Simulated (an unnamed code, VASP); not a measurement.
# NaCl in VASP and in the unnamed code

```xyz
2
Lattice="3.5022 0.0000 0.0000 0.0000 3.5022 0.0000 0.0000 0.0000 3.5022" Properties=species:S:1:pos:R:3 pbc="T T T"
Na    0.0000    0.0000    0.0000
Cl    1.7511    1.7511    1.7511
```

Alike in both runs: task single point; functional PBE; k mesh 1 × 1 × 1; occupations gaussian, width 0.014 eV; no spin polarisation; Hubbard terms Cl p U = 1.2 eV.

```csv
,VASP,unnamed code
version,VASP 6.6.1,unnamed code
potentials or method,"VASP PAW PBE potentials, release 64 (Na_sv, Cl)","scalar-relativistic, plane waves"
plane-wave cutoff (eV),1130,700
valence electrons in the cell,16,16
```

The unnamed code gave:

* gap on the k mesh at the Fermi level (eV): 4.43
* least direct gap on the mesh (eV): 4.43
* pressure (GPa): 22.3

**Question.** What did VASP give for the same quantities?

**Answer.** gap on the k mesh at the Fermi level (eV): 3.98; least direct gap on the mesh (eV): 3.98; pressure (GPa): 21.6.

The programs project onto different local orbitals, so the same U acts differently, and such runs can settle in different states.

The k mesh is coarse, so the values compare programs but aren't converged.

Time and hardware:

- unnamed code: 2.4 s of wall time on 1 thread (processor not recorded), started by `dft run input.yaml --threads 1 --pin off --max-ram 1331MiB --backend cpu --events-out ev --progress --plain --runs-dir out`.

Each time is that of a single run on a shared host, so it is rough. A time includes anything else that the run computed. The unnamed code was a development build. These times show the scale of the cost.
